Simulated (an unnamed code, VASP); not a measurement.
# HfB3N in VASP and in the unnamed code

The input INCAR:

```
SYSTEM = HfB3N
ALGO     = Normal         ! electronic algorithm
EDIFF    = 1E-7           ! SCF threshold, eV
EDIFFG   = -0.04          ! ionic threshold
ENCUT    = 600            ! plane-wave cutoff, eV
GGA      = PE             ! functional
IBRION   = 2              ! ionic algorithm
ISIF     = 3              ! what is computed and relaxed
ISMEAR   = 0              ! smearing method
LASPH    = .TRUE.         ! aspherical terms in the spheres
LCHARG   = .FALSE.        ! write CHGCAR
LREAL    = .FALSE.        ! projectors in reciprocal space
LWAVE    = .FALSE.        ! write WAVECAR
NELM     = 100            ! most SCF steps
NSW      = 90             ! ionic steps
PREC     = Accurate       ! precision mode
SIGMA    = 0.1            ! smearing width, eV
```

The input KPOINTS:

```
k-points
0
G
  4 4 4
  0 0 0
```

The input POSCAR:

```
HfB3N
1.0
    3.8378830900      0.0000000000      0.0000000000
    0.0000000000      3.8378830900      0.0000000000
    0.0000000000      0.0000000000      3.8378830900
Hf B N
1 3 1
Direct
    0.5000000000      0.5000000000      0.5000000000
    0.5000000000      0.0000000000      0.0000000000
    0.0000000000      0.5000000000      0.0000000000
    0.0000000000      0.0000000000      0.5000000000
    0.0000000000      0.0000000000      0.0000000000
```

Input for the unnamed code:

```yaml
crystal:
  lattice:
    - [3.83788309, 0.0, 0.0]
    - [0.0, 3.83788309, 0.0]
    - [0.0, 0.0, 3.83788309]
  atoms:
    - { symbol: Hf, position: [0.5, 0.5, 0.5] }
    - { symbol: B, position: [0.5, 0.0, 0.0] }
    - { symbol: B, position: [0.0, 0.5, 0.0] }
    - { symbol: B, position: [0.0, 0.0, 0.5] }
    - { symbol: "N", position: [0.0, 0.0, 0.0] }
basis:
  ecutwfc: 420
kpoints:
  mp_grid: { grid: [4, 4, 4] }
hamiltonian:
  xc: pbe
scf:
  occupations: { method: gaussian, width: 0.1 }
  lower_state_search: "off"
output:
  forces: true
  stress: true
  eigenvalues: true
relax:
  adjacent_minimum: "off"
  f_tol: 0.04
  max_steps: 70
  cell: { stress_tol: 0.4 }
```

Alike in both runs: task relaxation of cell and atoms; functional PBE; k mesh 4 × 4 × 4; occupations gaussian, width 0.1 eV; no spin polarisation.

|  | VASP | unnamed code |
| --- | --- | --- |
| version | VASP 6.6.1 | unnamed code |
| potentials or method | VASP PAW PBE potentials, release 64 (Hf_pv, B, N), cutoff 600 eV | scalar-relativistic, plane waves, PAW |
| valence electrons in the cell | 24 | 40 |

VASP gave:

- gap on the k mesh at the Fermi level, each at its own relaxed structure (eV): none
- relaxed volume (Å³/atom): 9.53
- relaxed cell length with the largest relative difference (Å): 3.625

Q: Which values does the unnamed code return?

A: gap on the k mesh at the Fermi level, each at its own relaxed structure (eV): none; relaxed volume (Å³/atom): 9.56; relaxed cell length with the largest relative difference (Å): 3.629.

A gap of «none» marks a metal or a gap that the smearing closes. VASP's potentials hold 24 valence electrons a cell and the unnamed code's 40, so a difference there can come from the potentials and not from the codes.

The k mesh is coarse, so the values compare programs but aren't converged. Neither program's run includes spin-orbit coupling. Noted on VASP's run: the volume moved by over 15 %.

How long it took:

|  | VASP | unnamed code |
| --- | --- | --- |
| wall time | not given | 11 s |
| run on | 1 core | 1 thread |
| processor | Intel Xeon 8259CL | Arm Neoverse N1 |
| launch command | `mpirun -np 1 vasp_std > vasp.out` | `dft run input.yaml --threads 1 --pin off --max-ram 2560MiB --backend cpu --events-out ev --progress --plain --runs-dir out` |

Each run was timed once on a host shared with other jobs, which can slow it. The unnamed code's time covers its whole relaxation, of 5 steps. The unnamed code was a development build.
